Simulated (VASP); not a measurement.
The system is Nb2SnB2O.

```xyz
6
Lattice="4.4961 0.0000 0.0000 0.0000 4.4961 0.0000 0.0000 0.0000 4.3092" Properties=species:S:1:pos:R:3 pbc="T T T"
Nb    0.0000    2.2481    2.1546
Nb    2.2481    0.0000    2.1546
Sn    2.2481    2.2481    2.1546
B     2.2481    2.2481    0.0000
B     0.0000    0.0000    0.0000
O     0.0000    0.0000    2.1546
```

The cell was generated, and may not be a known phase.

| Property | Result |
| --- | --- |
| Program | VASP 6.6.1 |
| Task | relaxation of cell and atoms |
| Functional | PBE |
| Potentials or basis | VASP PAW PBE potentials, release 64 (Nb_sv, Sn_d, B, O) |
| Cutoff | 600 eV |
| k mesh | 3 × 3 × 3 |
| Occupations | gaussian, width 0.15 eV |
| Spin | no spin polarisation |

At the start: pressure 44.1 GPa; volume 14.52 Å³/atom.

How do energy, volume and symmetry change on relaxing?

Over 7 steps the energy falls by 705.5 meV/atom and the volume is 17.51 Å³/atom (+20.6 %); space group P4/mmm (No. 123, to 0.1 Å) before and after.

Step by step:
```tsv
step	energy change (eV)	largest force (eV/Å)	pressure (GPa)	volume (Å³)
1	0.0000	0.0000	44.10	87.11
2	-1.5251	0.0000	-15.33	144.45
3	-4.0088	0.0000	-3.94	112.74
4	-4.0143	0.0000	-3.28	111.94
5	-4.0153	0.0000	-2.84	111.41
6	-4.1959	0.0000	-1.38	107.35
7	-4.2329	0.0000	-0.13	105.04
```

Final structure:
```cif
data_structure
_symmetry_space_group_name_H-M 'P 1'
_symmetry_Int_Tables_number 1
_cell_length_a 5.1166
_cell_length_b 5.1166
_cell_length_c 4.0123
_cell_angle_alpha 90.000
_cell_angle_beta 90.000
_cell_angle_gamma 90.000
_cell_volume 105.04
loop_
_atom_site_label
_atom_site_type_symbol
_atom_site_fract_x
_atom_site_fract_y
_atom_site_fract_z
_atom_site_occupancy
Nb1 Nb 0.00000 0.50000 0.50000 1
Nb2 Nb 0.50000 0.00000 0.50000 1
Sn1 Sn 0.50000 0.50000 0.50000 1
B1 B 0.50000 0.50000 0.00000 1
B2 B 0.00000 0.00000 0.00000 1
O1 O 0.00000 0.00000 0.50000 1
```

Caveat: the k points lie up to 0.52 Å⁻¹ apart in the final cell, too coarse for converged energies and pressures of a metal; the volume moved by over 15 % at a fixed basis, so the end points are rough.

The PBE cell relaxation behind this (6 atoms in its input) took 3.9 min of wall time on one MPI rank of Intel Xeon 8481C. The command was `mpirun -np 1 vasp_std > vasp.out`. The host was shared, so the time is rough.
